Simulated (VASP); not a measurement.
# PrScO (P4/mmm) in VASP: further runs

PrScO is run at these levels: PBE; tasks: single point.

Program: VASP 6.6.1. These are calculated values, not measurements. Logs are shortened: lines on timing, memory, paths and dates and some standing lists are left out, and cuts for length are marked.

### 1 The cell of the first run

The structure is tetragonal, space group P4/mmm (No. 123). The conventional cell has a = 3.162 Å, b = 3.162 Å, c = 5.535 Å, α = 90.00°, β = 90.00°, γ = 90.00°. Pr (site symmetry 4/mmm) has 2 O at 2.77 Å and 4 Pr at 3.16 Å and 8 Sc at 3.56 Å within 3.6 Å. Within 3.0 Å of Sc (site symmetry 4/mmm) lie 4 O at 2.24 Å. Within 3.0 Å of O (site symmetry 4/mmm) lie 4 Sc at 2.24 Å and 2 Pr at 2.77 Å.

The cell was generated, and may not be a known phase.

### 2 Single point, PBE

The input, INCAR:

```
PREC     = Accurate       # precision mode
ENCUT    = 600            # plane-wave cutoff, eV
EDIFF    = 1E-6           # SCF threshold, eV
ISMEAR   = 0              # smearing method
SIGMA    = 0.1            # smearing width, eV
LREAL    = F              # projectors in reciprocal space
LASPH    = T              # aspherical terms in the spheres
NELM     = 200            # most SCF steps
ALGO     = Normal         # electronic algorithm
ISIF     = 2              # what is computed and relaxed
LWAVE    = F              # write WAVECAR
LCHARG   = F              # write CHGCAR
GGA      = PE             # functional
NBANDS   = 21             # bands
GGA_COMPAT= F            
LMAXMIX  = 6              # l up to which the mixer works
```

The input, KPOINTS:

```
regular mesh
0
Gamma
  6 6 4
```

The input, POSCAR:

```
PrScO
1.0
    3.1617037999      0.0000000000      0.0000000000
    0.0000000000      3.1617037999      0.0000000000
    0.0000000000      0.0000000000      5.5349828334
Pr Sc O
1 1 1
Direct
    0.0000000000      0.0000000000      0.5000000000
    0.5000000000      0.5000000000      0.0000000000
    0.0000000000      0.0000000000      0.0000000000
```

Potentials or basis: VASP PAW PBE potentials, release 64 (Pr_3, Sc_sv, O), 4f in core.

Launch:

```bash
$ cat potpaw_PBE.64/Pr_3/POTCAR potpaw_PBE.64/Sc_sv/POTCAR potpaw_PBE.64/O/POTCAR > POTCAR
$ mpirun -np 1 vasp_std > vasp.out
```

OUTCAR:

```text
PREC = Accurate
   ENCUT = 600
   EDIFF = 1E-6
   ISMEAR = 0
   LREAL = F
   LASPH = T
   NELM = 200
   ISIF = 2
   GGA = PE

 ion  position               nearest neighbor table
   1  0.000  0.000  0.500-   3 2.77   3 2.77   2 3.56   2 3.56   2 3.56   2 3.56   2 3.56   2 3.56
                             2 3.56   2 3.56
   2  0.500  0.500  0.000-   3 2.24   3 2.24   3 2.24   3 2.24   1 3.56   1 3.56   1 3.56   1 3.56
                             1 3.56   1 3.56   1 3.56   1 3.56
   3  0.000  0.000  0.000-   2 2.24   2 2.24   2 2.24   2 2.24   1 2.77   1 2.77

  LATTYP: Found a simple tetragonal cell.
 ALAT       =     3.1617037999
 C/A-ratio  =     1.7506329447

  Lattice vectors:

 A1 = (   3.1617037999,   0.0000000000,   0.0000000000)
 A2 = (   0.0000000000,   3.1617037999,   0.0000000000)
 A3 = (   0.0000000000,   0.0000000000,   5.5349828334)

Analysis of symmetry for initial positions (statically):
=====================================================================
 Subroutine PRICEL returns:
 Original cell was already a primitive cell.

 Routine SETGRP: Setting up the symmetry group for a
 simple tetragonal supercell.

 Subroutine GETGRP returns: Found 16 space group operations
 (whereof 16 operations were pure point group operations)
 out of a pool of 16 trial point group operations.

The static configuration has the point symmetry D_4h.

Analysis of symmetry for dynamics (positions and initial velocities):
=====================================================================
 Subroutine PRICEL returns:
 Original cell was already a primitive cell.

 Routine SETGRP: Setting up the symmetry group for a
 simple tetragonal supercell.

 Subroutine GETGRP returns: Found 16 space group operations
 (whereof 16 operations were pure point group operations)
 out of a pool of 16 trial point group operations.

The dynamic configuration has the point symmetry D_4h.

 Subroutine INISYM returns: Found 16 space group operations
 (whereof 16 operations are pure point group operations),
 and found     1 'primitive' translations

----------------------------------------------------------------------------------------

                                     Primitive cell

  volume of cell :      55.3297

  direct lattice vectors                    reciprocal lattice vectors
     3.161703800  0.000000000  0.000000000     0.316285162  0.000000000  0.000000000
     0.000000000  3.161703800  0.000000000     0.000000000  0.316285162  0.000000000
     0.000000000  0.000000000  5.534982833     0.000000000  0.000000000  0.180669034

  length of vectors
     3.161703800  3.161703800  5.534982833     0.316285162  0.316285162  0.180669034

  position of ions in fractional coordinates (direct lattice)
     0.000000000  0.000000000  0.500000000
     0.500000000  0.500000000  0.000000000
     0.000000000  0.000000000  0.000000000

  ion indices of the primitive-cell ions
   primitive index   ion index
                 1           1
                 2           2
                 3           3

----------------------------------------------------------------------------------------

 KPOINTS: regular mesh

Automatic generation of k-mesh.
 Grid dimensions read from file:
 generate k-points for:    6    6    4

 Generating k-lattice:

  Cartesian coordinates                     Fractional coordinates (reciprocal lattice)
     0.052714194  0.000000000  0.000000000     0.166666667  0.000000000  0.000000000
     0.000000000  0.052714194  0.000000000     0.000000000  0.166666667  0.000000000
     0.000000000  0.000000000  0.045167258     0.000000000  0.000000000  0.250000000

  Length of vectors
     0.052714194  0.052714194  0.045167258

  Shift w.r.t. Gamma in fractional coordinates (k-lattice)
     0.000000000  0.000000000  0.000000000

 Subroutine IBZKPT returns following result:
 ===========================================

 Found     30 irreducible k-points:

 Following reciprocal coordinates:
            Coordinates               Weight
  0.000000  0.000000  0.000000      1.000000
  0.166667  0.000000  0.000000      4.000000
  0.333333  0.000000  0.000000      4.000000
  0.500000  0.000000  0.000000      2.000000
  0.166667  0.166667  0.000000      4.000000
  0.333333  0.166667  0.000000      8.000000
[... 16 lines left out ...]
  0.333333  0.000000  0.500000      4.000000
  0.500000  0.000000  0.500000      2.000000
 [... further k-points ...]
   k-points           NKPTS =     30   k-points in BZ     NKDIM =     30   number of bands    NBANDS=     21
   number of dos      NEDOS =    301   number of ions     NIONS =      3
   total plane-waves  NPLWV =  37632
   dimension x,y,z NGX =    28 NGY =   28 NGZ =   48
   dimension x,y,z NGXF=    56 NGYF=   56 NGZF=   96
   ions per type =               1   1   1
   NGX,Y,Z   is equivalent  to a cutoff of  14.72, 14.72, 14.42 a.u.
   NGXF,Y,Z  is equivalent  to a cutoff of  29.45, 29.45, 28.83 a.u.
 SYSTEM =  unknown system
[... 78 lines left out ...]
  band No.  band energies     occupation
      1     -44.6092      2.00000
      2     -30.8090      2.00000
      3     -23.2976      2.00000
      4     -23.1680      2.00000
      5     -23.1564      2.00000
      6     -14.2566      2.00000
[... 13 lines left out ...]
     20       8.4680      0.00000
     21       8.5981      0.00000

 k-point     3 :       0.3333    0.0000    0.0000
  band No.  band energies     occupation
      1     -44.5917      2.00000
      2     -30.6769      2.00000
      3     -23.5208      2.00000
      4     -23.1422      2.00000
      5     -23.1359      2.00000
      6     -13.8939      2.00000
[... 13 lines left out ...]
     20       9.3742      0.00000
     21       9.8458      0.00000

 k-point     4 :       0.5000    0.0000    0.0000
  band No.  band energies     occupation
      1     -44.5829      2.00000
      2     -30.6088      2.00000
      3     -23.6279      2.00000
      4     -23.1293      2.00000
      5     -23.1257      2.00000
      6     -13.9208      2.00000
[... 13 lines left out ...]
     20       8.7402      0.00000
     21      10.6235      0.00000

 k-point     5 :       0.1667    0.1667    0.0000
  band No.  band energies     occupation
      1     -44.6007      2.00000
      2     -30.7453      2.00000
      3     -23.3021      2.00000
      4     -23.2513      2.00000
      5     -23.1467      2.00000
      6     -14.1465      2.00000
[... 13 lines left out ...]
     20       8.1325      0.00000
     21       9.3198      0.00000

 k-point     6 :       0.3333    0.1667    0.0000
  band No.  band energies     occupation
      1     -44.5835      2.00000
      2     -30.6141      2.00000
      3     -23.4885      2.00000
      4     -23.2325      2.00000
      5     -23.1273      2.00000
      6     -13.9341      2.00000
[... 13 lines left out ...]
     20       8.6760      0.00000
     21       9.7740      0.00000

 k-point     7 :       0.5000    0.1667    0.0000
  band No.  band energies     occupation
      1     -44.5749      2.00000
      2     -30.5465      2.00000
      3     -23.5872      2.00000
      4     -23.2139      2.00000
      5     -23.1176      2.00000
      6     -13.8377      2.00000
[... 13 lines left out ...]
     20       8.4439      0.00000
     21      10.0143      0.00000
[... 291 lines left out ...]
      1     -44.5507      2.00000
      2     -30.3518      2.00000
      3     -23.4604      2.00000
      4     -23.4604      2.00000
      5     -23.0936      2.00000
      6     -14.3321      2.00000
[... 13 lines left out ...]
     20       9.0875      0.00000
     21      10.9204      0.00000

 k-point    21 :       0.0000    0.0000    0.5000
  band No.  band energies     occupation
      1     -44.6179      2.00000
      2     -30.8737      2.00000
      3     -23.1807      2.00000
      4     -23.1807      2.00000
      5     -23.1595      2.00000
      6     -14.7816      2.00000
[... 13 lines left out ...]
     20       8.1353      0.00000
     21       9.0358      0.00000

 k-point    22 :       0.1667    0.0000    0.5000
  band No.  band energies     occupation
      1     -44.6092      2.00000
      2     -30.8091      2.00000
      3     -23.2988      2.00000
      4     -23.1679      2.00000
      5     -23.1514      2.00000
      6     -14.6047      2.00000
[... 13 lines left out ...]
     20       8.7517      0.00000
     21       9.2605      0.00000

 k-point    23 :       0.3333    0.0000    0.5000
  band No.  band energies     occupation
      1     -44.5917      2.00000
      2     -30.6761      2.00000
      3     -23.5244      2.00000
      4     -23.1422      2.00000
      5     -23.1353      2.00000
      6     -14.2488      2.00000
[... 13 lines left out ...]
     20       9.8965      0.00000
     21       9.9089      0.00000

 k-point    24 :       0.5000    0.0000    0.5000
  band No.  band energies     occupation
      1     -44.5829      2.00000
      2     -30.6075      2.00000
      3     -23.6326      2.00000
      4     -23.1293      2.00000
      5     -23.1274      2.00000
      6     -14.0683      2.00000
[... 13 lines left out ...]
     20       9.4546      0.00000
     21      10.3635      0.00000

 [... further k-points ...]
[... 5 lines left out ...]
  --------------------------------------------------------------------------------------
  -------------------------------------------------------------------------------------
  Total       -0.0679650     -0.0679650     -0.3447493      0.0000000      0.0000000      0.0000000
  in kB       -1.9680548     -1.9680548     -9.9828679      0.0000000      0.0000000      0.0000000
  external PRESSURE =      -4.6396592 kB  Pullay stress =       0.0000000 kB

 VOLUME and BASIS-vectors are now :
 -----------------------------------------------------------------------------
  energy-cutoff  :      600.00
  volume of cell :       55.33
      direct lattice vectors                 reciprocal lattice vectors
     3.161703800  0.000000000  0.000000000     0.316285162  0.000000000  0.000000000
     0.000000000  3.161703800  0.000000000     0.000000000  0.316285162  0.000000000
     0.000000000  0.000000000  5.534982833     0.000000000  0.000000000  0.180669034

 POSITION                                       TOTAL-FORCE (eV/Angst)
 -----------------------------------------------------------------------------------
      0.00000      0.00000      2.76749         0.000000      0.000000      0.000000
      1.58085      1.58085      0.00000         0.000000      0.000000      0.000000
      0.00000      0.00000      0.00000         0.000000      0.000000      0.000000
 -----------------------------------------------------------------------------------
    total drift:                                0.000000      0.000000     -0.000000

  FREE ENERGIE OF THE ION-ELECTRON SYSTEM (eV)
  ---------------------------------------------------
  free  energy   TOTEN  =       -21.4631515759 eV

  energy  without entropy=      -21.4522594523  energy(sigma->0) =      -21.45770551
```

It took 63 s on 1 thread of Intel Xeon Platinum 8488C (Sapphire Rapids), shared host; peak memory 0.21 GiB.

What came out:

* Free energy: -21.4632 eV
* Pressure: -0.5 GPa
* Band gap on the k mesh: zero (bands 14 and 15 overlap by 1.76 eV)

Caveat: spin-orbit coupling is left out, which moves the levels of the heavy elements; the 4f electrons are frozen in the core, so they carry no moment and show no levels; the run has no spin polarisation.

### 3 Single point, PBE

This run uses another cell than the first one, of 19.55 Å³/atom.

The input, INCAR:

```
SYSTEM = PrScO
  PREC = Accurate
  ENCUT = 600
  EDIFF = 1E-6
  ISMEAR = 0
  SIGMA = 0.1
  LREAL = .False.
  LASPH = .True.
  NELM = 200
  ALGO = Normal
  ISIF = 2
  LWAVE = .False.
  LCHARG = .True.
  GGA = PE
  LELF = .True.
  LVHAR = .True.
  NBANDS = 21
  GGA_COMPAT = .False.
  LMAXMIX = 6
```

The input, KPOINTS:

```
regular mesh
0
Gamma
  6 6 4
  0 0 0
```

The input, POSCAR:

```
PrScO
1.0
    3.7216236070      0.0000000000      0.0000000000
    0.0000000000      3.7216236070      0.0000000000
    0.0000000000      0.0000000000      4.2347039562
Pr Sc O
1 1 1
Direct
    0.5000000000      0.5000000000      0.5000000000
    0.0000000000      0.0000000000      0.0000000000
    0.0000000000      0.0000000000      0.5000000000
```

Potentials or basis: VASP PAW PBE potentials, release 64 (Pr_3, Sc_sv, O), 4f in core.

Launch:

```bash
$ cat potpaw_PBE.64/Pr_3/POTCAR potpaw_PBE.64/Sc_sv/POTCAR potpaw_PBE.64/O/POTCAR > POTCAR
$ mpirun -np 1 vasp_std > vasp.out
```

Wall time 61 s (1 thread of Intel Xeon Platinum 8488C (Sapphire Rapids), shared host); peak memory 0.21 GiB.

Results (log left out):

```
Free energy            : -21.8740 eV
Pressure               : 0.3 GPa
Band gap on the k mesh : zero (bands 14 and 15 overlap by 1.41 eV)
```

Stress tensor (GPa, compression positive):
```
-0.22  0.00  0.00
 0.00 -0.22  0.00
 0.00  0.00  1.23
```

Levels at points of the mesh, in eV from the Fermi level:
```tsv
k point	band 12	band 13	band 14	band 15	band 16	band 17
(0.00, 0.00, 0.00)	-4.36	-3.47	-1.77	1.03	1.03	1.84
(0.50, 0.00, 0.00)	-4.73	-1.07	-0.43	1.11	1.75	1.96
(0.50, 0.50, 0.00)	-4.40	-1.36	-0.79	-0.79	2.38	2.92
(0.00, 0.00, 0.50)	-4.67	-1.47	-0.57	0.30	1.70	2.13
(0.50, 0.00, 0.50)	-5.83	-1.78	0.48	1.24	1.73	2.93
(0.50, 0.50, 0.50)	-4.71	-0.95	-0.95	0.54	2.50	2.50
```

Caveat: the k points lie up to 0.37 Å⁻¹ apart, too coarse for converged energies and pressures of a metal; spin-orbit coupling is left out, which moves the levels of the heavy elements; the 4f electrons are frozen in the core, so they carry no moment and show no levels; the run has no spin polarisation.

### 4 Single point, PBE

This run uses another cell than the first one, of 23.15 Å³/atom.

The input, INCAR:

```
PREC = Accurate
ENCUT = 600
EDIFF = 1E-6
ISMEAR = 0
SIGMA = 0.2
LREAL = F
LASPH = T
NELM = 200
ALGO = Normal
ISIF = 2
LWAVE = F
LCHARG = T
GGA = PE
LELF = T
LVHAR = T
NBANDS = 21
GGA_COMPAT = F
LMAXMIX = 6
```

The input, KPOINTS:

```
Automatic mesh
0
Gamma
  6 6 4
```

The input, POSCAR:

```
PrScO
1.0
    3.0334048998      0.0000000000      0.0000000000
    0.0000000000      3.0334048998      0.0000000000
    0.0000000000      0.0000000000      7.5479534371
Pr Sc O
1 1 1
Direct
    0.5000000000      0.5000000000      0.0000000000
    0.5000000000      0.5000000000      0.5000000000
    0.0000000000      0.0000000000      0.5000000000
```

Launch:

```bash
$ cat potpaw_PBE.64/Pr_3/POTCAR potpaw_PBE.64/Sc_sv/POTCAR potpaw_PBE.64/O/POTCAR > POTCAR
$ mpirun -np 1 vasp_std > vasp.out
```

It took 46 s on 1 thread of Intel Xeon Platinum 8488C (Sapphire Rapids), shared host; peak memory 0.22 GiB.

Results (log left out):

```yaml
Free_energy: -19.9666 eV
Pressure: 0.4 GPa
Band_gap_on_the_k_mesh: zero (bands 14 and 15 overlap by 1.78 eV)
```

Stress tensor (GPa, compression positive):
```
0.46 0.00 0.00
0.00 0.46 0.00
0.00 0.00 0.30
```

Levels at points of the mesh, in eV from the Fermi level:
| k point | band 10 | band 11 | band 12 | band 13 | band 14 | band 15 | band 16 | band 17 | band 18 | band 19 |
| --- | --- | --- | --- | --- | --- | --- | --- | --- | --- | --- |
| (0.00, 0.00, 0.00) | -4.96 | -4.03 | -4.03 | -2.88 | -1.45 | -1.42 | -0.86 | 1.41 | 2.18 | 2.18 |
| (0.50, 0.00, 0.00) | -7.03 | -5.83 | -5.18 | -1.07 | -0.43 | -0.14 | 2.35 | 2.47 | 2.56 | 2.84 |
| (0.50, 0.50, 0.00) | -5.08 | -5.08 | -3.96 | -2.95 | -0.33 | -0.33 | 0.99 | 1.26 | 1.26 | 3.63 |
| (0.00, 0.00, 0.50) | -5.14 | -4.03 | -4.03 | -2.08 | -1.44 | -1.21 | -0.87 | -0.26 | 2.21 | 2.21 |
| (0.50, 0.00, 0.50) | -7.02 | -5.83 | -5.12 | -1.36 | -0.28 | 0.65 | 0.91 | 2.02 | 2.48 | 2.88 |
| (0.50, 0.50, 0.50) | -5.08 | -5.08 | -4.00 | -2.88 | 0.27 | 0.27 | 0.43 | 0.43 | 1.55 | 3.19 |

Caveat: spin-orbit coupling is left out, which moves the levels of the heavy elements; the 4f electrons are frozen in the core, so they carry no moment and show no levels; the run has no spin polarisation. With open d or f shells a metallic result of PBE can be an artefact of self-interaction; +U or a hybrid may open a gap.

### 5 Overview

```tsv
cell	smearing	gap on the mesh (eV)	pressure (GPa)
a = 3.162, b = 3.162, c = 5.535 Å, 3 atoms, atomic positions A	gaussian 0.1 eV	none	-0.5
a = 3.722, b = 3.722, c = 4.235 Å, 3 atoms, atomic positions B	gaussian 0.1 eV	none	0.3
a = 3.033, b = 3.033, c = 7.548 Å, 3 atoms, atomic positions C	gaussian 0.2 eV	none	0.4
```

Alike in all rows: task single point; level PBE; potentials or basis VASP PAW PBE potentials, release 64 (Pr_3, Sc_sv, O), 4f in core; no spin polarisation; k mesh 6 × 6 × 4; cutoff (eV) 600.

Caveats: some runs use coarse meshes; spin-orbit coupling is left out, which moves the levels of the heavy elements; the 4f electrons are frozen in the core, so they carry no moment and show no levels; the run has no spin polarisation.

Absolute energies hang on the potentials; compare differences alone.
